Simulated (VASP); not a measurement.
A run of VASP 6.6.1 is set up as follows.

INCAR

```
  ALGO = Normal
  EDIFF = 1E-6
  ENCUT = 500
  GGA = PS
  GGA_COMPAT = False
  ISIF = 2
  ISMEAR = 0
  LASPH = True
  LCHARG = False
  LREAL = False
  LWAVE = False
  NBANDS = 16
  NELM = 120
  PREC = Accurate
  SIGMA = 0.01
```

The input KPOINTS:

```
k-points
0
Gamma
  4 4 4
```

File POSCAR:

```
GaAs
1.0
   -0.0216132464      2.8363978602      2.8580111066
    2.8363978602     -0.0216132464      2.8580111066
    2.8147846138      2.8147846138      0.0000000000
Ga As
1 1
Direct
   -0.0010120431     -0.0010120431      0.0010120431
    0.2510120431      0.2510120431      0.2489879569
```

Potentials or basis: VASP PAW PBE potentials, release 64 (Ga_d, As).

Launch:

```console
$ cat potpaw_PBE.64/Ga_d/POTCAR potpaw_PBE.64/As/POTCAR > POTCAR
$ mpirun -np 1 vasp_std > vasp.out
```

What does it give for the band gap on the k mesh?

0.23 eV, direct.

Predict the pressure.

-0.6 GPa.

Forces in eV/Å, atoms in the order of the input:
```
Ga   0.000  0.000  0.010
As   0.000  0.000 -0.010
```

Caveat: the k points lie up to 0.48 Å⁻¹ apart; the PAW data sets were made with another functional, which shifts forces and pressure a little. A k mesh can miss the band edges.

The PBEsol single point behind this (2 atoms in its input) took 14 s on one MPI rank of Intel Xeon 6975P-C. The host was shared with other jobs.
